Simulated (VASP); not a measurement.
A run of VASP 6.6.1 is set up as follows.

Contents of INCAR:

```
PREC = Accurate
ENCUT = 500
EDIFF = 1E-6
ISMEAR = 0
SIGMA = 0.15
LREAL = False
LASPH = True
NELM = 120
ALGO = Normal
ISIF = 2
LWAVE = False
LCHARG = False
GGA = PE
NBANDS = 41
GGA_COMPAT = False
```

The input KPOINTS:

```
regular mesh
0
Gamma
  3 3 3
```

POSCAR

```
InGaSe
1.0
    2.7038610937      1.5610749283      5.6349439910
   -2.7038610937      1.5610749283      5.6349439910
    0.0000000000     -3.1221498627      5.6349439893
In Ga Se
2 2 2
Direct
    0.7446047072      0.7446047072      0.7446047072
    0.2553952928      0.2553952928      0.2553952928
    0.5793647625      0.5793647625      0.5793647625
    0.4206352375      0.4206352375      0.4206352375
    0.0928999414      0.0928999414      0.0928999414
    0.9071000586      0.9071000586      0.9071000586
```

Potentials or basis: VASP PAW PBE potentials, release 64 (In_d, Ga_d, Se).

The run is started by

```sh
$ cat potpaw_PBE.64/In_d/POTCAR potpaw_PBE.64/Ga_d/POTCAR potpaw_PBE.64/Se/POTCAR > POTCAR
$ mpirun -np 1 vasp_std > vasp.out
```

Problem. Estimate the band gap on the k mesh.

Solution. Zero (bands 32 and 33 overlap by 1.17 eV).

Problem. What does it give for the largest force?

Solution. 0.021 eV/Å.

Problem. Estimate the pressure.

Solution. 0.1 GPa.

Stress tensor (GPa, compression positive):
```
0.09 0.00 0.00
0.00 0.09 0.00
0.00 0.00 0.24
```

Caveat: the k points lie up to 0.46 Å⁻¹ apart, too coarse for converged energies and pressures of a metal; spin-orbit coupling is left out, which moves the levels of the heavy elements.

The PBE single point behind this (6 atoms in its input) took 64 s (wall time) on one MPI rank of Intel Xeon 8481C. The host was shared with other jobs.
